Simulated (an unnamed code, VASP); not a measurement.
# Zn3CdO: VASP beside the unnamed code

```
CELL_PARAMETERS angstrom
2.49122 -4.87448 0.00000
2.49122 4.87448 0.00000
0.00000 0.00000 3.79217
ATOMIC_POSITIONS crystal
Zn 0.00000 0.50000 0.50000
Zn 0.50000 0.00000 0.50000
Zn 0.50000 0.50000 0.50000
Cd 0.00000 0.00000 0.00000
O 0.50000 0.50000 0.00000
```

Alike in both runs: functional PBE; k mesh 8 × 8 × 10; occupations gaussian, width 0.1 eV; no spin polarisation.

The unnamed code relaxed the structure, and its values are those at the end. VASP's run is a single point on that final structure, the one shown.

```csv
,VASP,unnamed code
version,VASP 6.6.1,unnamed code
potentials or method,"VASP PAW PBE potentials, release 64 (Zn, Cd_sv_GW, O)","scalar-relativistic, plane waves, PAW"
plane-wave cutoff (eV),700,420
valence electrons in the cell,62,62
```

|  | VASP | unnamed code | unnamed code less VASP |
| --- | --- | --- | --- |
| gap on the k mesh at the Fermi level (eV) | none | none | - |
| pressure (GPa) | 0.2 | 0.0 | -0.18 |

A gap of «none» marks a metal or a gap that the smearing closes.

Time and hardware:

- unnamed code: 203 s of wall time on 1 thread of an Intel Xeon at 2.7 GHz, started by `dft run input.yaml --threads 1 --pin off --max-ram 2560MiB --backend cpu --events-out ev --progress --plain --runs-dir out`.

Each run was timed once on a host shared with other jobs, which can slow it. The unnamed code's time covers its whole relaxation, of 8 steps. The unnamed code was a development build. These times show the scale of the cost.
